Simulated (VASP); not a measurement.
# BN (F-43m) in VASP: further runs

Runs on BN. Level: PBE. Tasks: elastic constants, vibrations by perturbation theory.

Everything below comes from runs of VASP 6.6.1. Logs are shortened: lines on timing, memory, paths and dates and some standing lists are left out, and cuts for length are marked.

## Step 1: The cell of the first run

Symmetry: F-43m, No. 216, cubic system. The conventional cell has a = 3.571 Å, b = 3.571 Å, c = 3.571 Å, α = 90.00°, β = 90.00°, γ = 90.00°. Within 2.1 Å of B (site symmetry -43m) lie 4 N at 1.55 Å. N (site symmetry -43m) has 4 B at 1.55 Å within 2.1 Å.

## Step 2: Elastic constants, PBE

File INCAR:

```
PREC     = Accurate       # precision mode
ENCUT    = 600            # plane-wave cutoff, eV
EDIFF    = 1E-8           # SCF threshold, eV
ISMEAR   = 0              # smearing method
SIGMA    = 0.01           # smearing width, eV
LREAL    = F              # projectors in reciprocal space
LASPH    = T              # aspherical terms in the spheres
NELM     = 80             # most SCF steps
ALGO     = Normal         # electronic algorithm
ISIF     = 3              # what is computed and relaxed
LWAVE    = F              # write WAVECAR
LCHARG   = F              # write CHGCAR
GGA      = PE             # functional
IBRION   = 6              # ionic algorithm
NFREE    = 2            
POTIM    = 0.015          # step
NSW      = 1              # ionic steps
```

File KPOINTS:

```
regular mesh
0
Gamma
  12 12 12
```

File POSCAR:

```
BN
1.0
    0.0000000000      1.7855895471      1.7855895471
    1.7855895471      0.0000000000      1.7855895471
    1.7855895471      1.7855895471      0.0000000000
B N
1 1
Direct
    0.0000000000      0.0000000000      0.0000000000
    0.7500000000      0.7500000000      0.7500000000
```

Potentials or basis: VASP PAW PBE potentials, release 64 (B, N).

Run with:

```
$ cat potpaw_PBE.64/B/POTCAR potpaw_PBE.64/N/POTCAR > POTCAR
$ mpirun -np 1 vasp_std > vasp.out
```

OUTCAR:

```text
PREC = Accurate
   ENCUT = 600
   EDIFF = 1E-8
   ISMEAR = 0
   LREAL = F
   LASPH = T
   NELM = 80
   ISIF = 3
   GGA = PE
   IBRION = 6
   NFREE = 2
   POTIM = 0.015
   NSW = 1

 ion  position               nearest neighbor table
   1  0.000  0.000  0.000-   2 1.55   2 1.55   2 1.55   2 1.55
   2  0.750  0.750  0.750-   1 1.55   1 1.55   1 1.55   1 1.55

  LATTYP: Found a face centered cubic cell.
 ALAT       =     3.5711790942

  Lattice vectors:

 A1 = (   0.0000000000,   1.7855895471,   1.7855895471)
 A2 = (   1.7855895471,   0.0000000000,   1.7855895471)
 A3 = (   1.7855895471,   1.7855895471,   0.0000000000)

Analysis of symmetry for initial positions (statically):
=====================================================================
 Subroutine PRICEL returns:
 Original cell was already a primitive cell.

 Routine SETGRP: Setting up the symmetry group for a
 face centered cubic supercell.

 Subroutine GETGRP returns: Found 24 space group operations
 (whereof 24 operations were pure point group operations)
 out of a pool of 48 trial point group operations.

The static configuration has the point symmetry T_d .

Analysis of symmetry for dynamics (positions and initial velocities):
=====================================================================
 Subroutine PRICEL returns:
 Original cell was already a primitive cell.

 Routine SETGRP: Setting up the symmetry group for a
 face centered cubic supercell.

 Subroutine GETGRP returns: Found 24 space group operations
 (whereof 24 operations were pure point group operations)
 out of a pool of 48 trial point group operations.

The dynamic configuration has the point symmetry T_d .

 Subroutine INISYM returns: Found 24 space group operations
 (whereof 24 operations are pure point group operations),
 and found     1 'primitive' translations

----------------------------------------------------------------------------------------

                                     Primitive cell

  volume of cell :      11.3861

  direct lattice vectors                    reciprocal lattice vectors
     0.000000000  1.785589547  1.785589547    -0.280019560  0.280019560  0.280019560
     1.785589547  0.000000000  1.785589547     0.280019560 -0.280019560  0.280019560
     1.785589547  1.785589547  0.000000000     0.280019560  0.280019560 -0.280019560

  length of vectors
     2.525204954  2.525204954  2.525204954     0.485008106  0.485008106  0.485008106

  position of ions in fractional coordinates (direct lattice)
     0.000000000  0.000000000  0.000000000
     0.750000000  0.750000000  0.750000000

  ion indices of the primitive-cell ions
   primitive index   ion index
                 1           1
                 2           2

----------------------------------------------------------------------------------------

 KPOINTS: regular mesh

Automatic generation of k-mesh.
 Grid dimensions read from file:
 generate k-points for:   12   12   12

 Generating k-lattice:

  Cartesian coordinates                     Fractional coordinates (reciprocal lattice)
    -0.023334963  0.023334963  0.023334963     0.083333333  0.000000000  0.000000000
[... 100 lines left out ...]
 number of electron       7.9999998 magnetization

 Free energy of the ion-electron system (eV)
  ---------------------------------------------------
  ext. energy  EPLUGINS =         0.00000000
  ---------------------------------------------------
  free energy    TOTEN  =       -17.42471533 eV

  energy without entropy =      -17.42471533  energy(sigma->0) =      -17.42471533

------------------------ aborting loop because EDIFF is reached ----------------------------------------

  FORCE on cell =-STRESS in cart. coord.  units (eV):
  Direction    XX          YY          ZZ          XY          YZ          ZX
  --------------------------------------------------------------------------------------
  -------------------------------------------------------------------------------------
  Total        1.2847212      1.2847212      1.2847212     -0.0000000      0.0000000     -0.0000000
  in kB      180.7775806    180.7775806    180.7775806     -0.0000000      0.0000000     -0.0000000
  external PRESSURE =     180.7775806 kB  Pullay stress =       0.0000000 kB
[... 89 lines left out ...]
  FREE ENERGIE OF THE ION-ELECTRON SYSTEM (eV)
  ---------------------------------------------------
  free  energy   TOTEN  =       -17.3984837162 eV

  energy  without entropy=      -17.3984837162  energy(sigma->0) =      -17.39848372

[... ionic steps 4 to 14 ...]

--------------------------------------- Ionic step       15  -------------------------------------------

 number of electron       7.9999998 magnetization

------------------------ aborting loop because EDIFF is reached ----------------------------------------
[... 67 lines left out ...]
--------------------------------------- Ionic step       17  -------------------------------------------

 number of electron       7.9999999 magnetization

 Free energy of the ion-electron system (eV)
  ---------------------------------------------------
  ext. energy  EPLUGINS =         0.00000000
  ---------------------------------------------------
  free energy    TOTEN  =       -17.42173558 eV

  energy without entropy =      -17.42173558  energy(sigma->0) =      -17.42173558

 E-fermi :   8.1489     XC(G=0): -13.0038

 val. band max:        7.9975509669   @ k =   0.0000   0.0000   0.0000
 cond. band min:      12.3541644135   @ k =   0.5000   0.5000   0.0000
 fundamental gap:      4.3566134466
 Fermi energy:         8.1488593802

 k-point     1 :       0.0000    0.0000    0.0000
  band No.  band energies     occupation
      1     -12.7929      2.00000
      2       7.7183      2.00000
      3       7.8626      2.00000
      4       7.9976      2.00000
      5      16.7457      0.00000
      6      16.8510      0.00000
      7      16.9718      0.00000
      8      18.8127      0.00000
[... 243 lines left out ...]
 k-point    24 :      -0.4167    0.1667    0.0000
  band No.  band energies     occupation
      1      -8.0222      2.00000
      2      -2.4327      2.00000
      3       3.5614      2.00000
      4       5.2182      2.00000
      5      17.3545      0.00000
      6      20.2955      0.00000
      7      20.5512      0.00000
      8      23.9833      0.00000

 [... further k-points ...]
[... 5 lines left out ...]
  --------------------------------------------------------------------------------------
  -------------------------------------------------------------------------------------
  Total        1.2878727      1.2910463      1.2910463      0.0000000     -0.0557782      0.0000000
  in kB      181.2210447    181.6676153    181.6676153      0.0000000     -7.8487467      0.0000000
  external PRESSURE =     181.5187585 kB  Pullay stress =       0.0000000 kB
[... 17 lines left out ...]
  FREE ENERGIE OF THE ION-ELECTRON SYSTEM (eV)
  ---------------------------------------------------
  free  energy   TOTEN  =       -17.4217355759 eV

  energy  without entropy=      -17.4217355759  energy(sigma->0) =      -17.42173558

 INTERNAL STRAIN TENSORS FROM STRAINED CELLS
 ============================================

 INTERNAL STRAIN TENSOR FOR ION    1 for displacements in x,y,z  (eV/Angst):
          X           Y           Z          XY          YZ          ZX
  --------------------------------------------------------------------------------
  x    -0.00000     0.00000     0.00000     0.00000    -3.72012     0.00000
  y     0.00000    -0.00000     0.00000     0.00000    -0.00000    -3.72031
  z     0.00000     0.00000     0.00000    -3.71985     0.00000     0.00000

 INTERNAL STRAIN TENSORS FROM DISPLACED ATOMS
 ============================================

 INTERNAL STRAIN TENSOR FOR ION    1 for displacements in x,y,z  (eV/Angst):
          X           Y           Z          XY          YZ          ZX
  --------------------------------------------------------------------------------
  x    -0.00000     0.00000     0.00000     0.00000    -3.71755     0.00000
  y     0.00000    -0.00000     0.00000     0.00000     0.00000    -3.71755
  z     0.00000     0.00000    -0.00000    -3.71755     0.00000     0.00000

 INTERNAL STRAIN TENSOR FOR ION    2 for displacements in x,y,z  (eV/Angst):
          X           Y           Z          XY          YZ          ZX
  --------------------------------------------------------------------------------
  x     0.00000    -0.00000    -0.00000     0.00000     3.71848     0.00000
  y     0.00000     0.00000     0.00000     0.00000     0.00000     3.71848
  z    -0.00000    -0.00000     0.00000     3.71848     0.00000     0.00000

 Eigenvectors and eigenvalues of the dynamical matrix
 ----------------------------------------------------

   1 f  =   32.576553 THz   204.684521 2PiTHz 1086.636853 cm-1   134.725738 meV
             X         Y         Z           dx          dy          dz
      0.000000  0.000000  0.000000    -0.751238    0.000000    0.000000
      2.678384  2.678384  2.678384     0.660032    0.000000    0.000000
[... 21 lines left out ...]
   6 f/i=    0.002449 THz     0.015387 2PiTHz    0.081685 cm-1     0.010128 meV
             X         Y         Z           dx          dy          dz
      0.000000  0.000000  0.000000     0.000000    0.000000   -0.660032
      2.678384  2.678384  2.678384     0.000000    0.000000   -0.751238

--------------------------------------------------------------------------------------------------------

 ELASTIC MODULI CONTR FROM IONIC RELAXATION (kBar)
 Direction    XX          YY          ZZ          XY          YZ          ZX
 --------------------------------------------------------------------------------
 XX          -0.0000     -0.0000     -0.0000      0.0000     -0.0000     -0.0000
 YY          -0.0000     -0.0000     -0.0000      0.0000      0.0000     -0.0000
 ZZ          -0.0000     -0.0000     -0.0000     -0.0000      0.0000     -0.0000
 XY           0.0000      0.0000     -0.0000    -73.4335      0.0000      0.0000
 YZ          -0.0000      0.0000      0.0000      0.0000    -73.4335      0.0000
 ZX          -0.0000     -0.0000     -0.0000      0.0000      0.0000    -73.4335
 --------------------------------------------------------------------------------

 TOTAL ELASTIC MODULI (kBar)
 Direction    XX          YY          ZZ          XY          YZ          ZX
 --------------------------------------------------------------------------------
 XX        8435.5845   2084.2076   2084.2076      0.0000      0.0000      0.0000
 YY        2084.2076   8435.5845   2084.2076      0.0000      0.0000     -0.0000
 ZZ        2084.2076   2084.2076   8435.5845     -0.0000      0.0000     -0.0000
 XY           0.0000      0.0000     -0.0000   4923.2407      0.0000     -0.0000
 YZ           0.0000      0.0000      0.0000      0.0000   4923.2407      0.0000
 ZX           0.0000     -0.0000     -0.0000     -0.0000      0.0000   4923.2407
 --------------------------------------------------------------------------------
```

It took 4.8 min on 1 thread of Intel Xeon Platinum 8259CL at 2.50GHz (Skylake/Cascade Lake), shared host; peak memory 0.23 GiB.

Results:

```
Elastic constants C11, C12, C44                         : 862, 226, 492 GPa
Voigt bulk modulus                                      : 438 GPa
Highest phonon frequency at Γ, LO-TO splitting left out : 1087 cm⁻¹
```

Phonon frequencies in cm⁻¹ (negative: imaginary):
```csv
q point,frequencies
"(0.000, 0.000, 0.000)",0 0 0 1087 1087 1087
```

Elastic tensor in Voigt notation (GPa, in the Cartesian axes of the cell as first typed):
```
862 226 226   0   0   0
226 862 226   0   0   0
226 226 862   0   0   0
  0   0   0 492   0   0
  0   0   0   0 492   0
  0   0   0   0   0 492
```

Clamped-ion elastic tensor (GPa):
```
862 226 226   0   0   0
226 862 226   0   0   0
226 226 862   0   0   0
  0   0   0 500   0   0
  0   0   0   0 500   0
  0   0   0   0   0 500
```

Pressure term: the cell is under a pressure of 18.1 GPa, the mean of the first three numbers on OUTCAR's first "in kB" line. By convention, VASP's IBRION = 6 tables give the curvature of the energy in logarithmic strain, while the moduli and stability follow from the slopes of stress against strain. In a stressed cell the two differ by the pressure in the nine constants of the upper-left block (C11, C12, …, C33). So 18.1 GPa was added to those nine, and the others, such as C44, are unchanged. That makes C11 862 GPa in place of 844, and the Voigt bulk modulus 438 GPa in place of 420. The table in the OUTCAR excerpt is as VASP printed it.

Caveat: the cell is under stress, which shifts elastic constants.

## Step 3: Elastic constants, PBE

This run uses another cell than the first one, of 5.85 Å³/atom.

File INCAR:

```
PREC     = Accurate       # precision mode
ENCUT    = 600            # plane-wave cutoff, eV
EDIFF    = 1E-8           # SCF threshold, eV
ISMEAR   = 0              # smearing method
SIGMA    = 0.01           # smearing width, eV
LREAL    = False          # projectors in reciprocal space
LASPH    = True           # aspherical terms in the spheres
NELM     = 80             # most SCF steps
ALGO     = Normal         # electronic algorithm
ISIF     = 3              # what is computed and relaxed
LWAVE    = False          # write WAVECAR
LCHARG   = False          # write CHGCAR
GGA      = PE             # functional
IBRION   = 6              # ionic algorithm
NFREE    = 2            
POTIM    = 0.015          # step
NSW      = 1              # ionic steps
```

KPOINTS is that of step 2.

File POSCAR:

```
BN
1.0
    0.0000000000      1.8013883605      1.8013883605
    1.8013883605      0.0000000000      1.8013883605
    1.8013883605      1.8013883605      0.0000000000
B N
1 1
Direct
    0.0000000000      0.0000000000      0.0000000000
    0.7500000000      0.7500000000      0.7500000000
```

Potentials or basis: VASP PAW PBE potentials, release 64 (B, N).

Run with:

```
$ cat potpaw_PBE.64/B/POTCAR potpaw_PBE.64/N/POTCAR > POTCAR
$ mpirun -np 1 vasp_std > vasp.out
```

It took 4.7 min on 1 thread of Intel Xeon Platinum 8259CL at 2.50GHz (Skylake/Cascade Lake), shared host; peak memory 0.23 GiB.

Results (log left out):

| Item | Value |
| --- | --- |
| Elastic constants C11, C12, C44 | 812, 192, 464 GPa |
| Voigt bulk modulus | 399 GPa |
| Highest phonon frequency at Γ, LO-TO splitting left out | 1053 cm⁻¹ |

Phonon frequencies in cm⁻¹ (negative: imaginary):
```tsv
q point	frequencies
(0.000, 0.000, 0.000)	0 0 0 1053 1053 1053
```

Elastic tensor in Voigt notation (GPa, in the Cartesian axes of the cell as first typed):
```
812 192 192   0   0   0
192 812 192   0   0   0
192 192 812   0   0   0
  0   0   0 464   0   0
  0   0   0   0 464   0
  0   0   0   0   0 464
```

Clamped-ion elastic tensor (GPa):
```
812 192 192   0   0   0
192 812 192   0   0   0
192 192 812   0   0   0
  0   0   0 467   0   0
  0   0   0   0 467   0
  0   0   0   0   0 467
```

Pressure term: here the cell is under a pressure of 7.0 GPa, so 7.0 GPa was added to the nine constants of the upper-left block (C11, C12, …, C33). That makes C11 812 GPa in place of 805, and the Voigt bulk modulus 399 GPa in place of 392.

Caveat: the cell is under stress, which shifts elastic constants.

(Continued in part 2 of 3.)
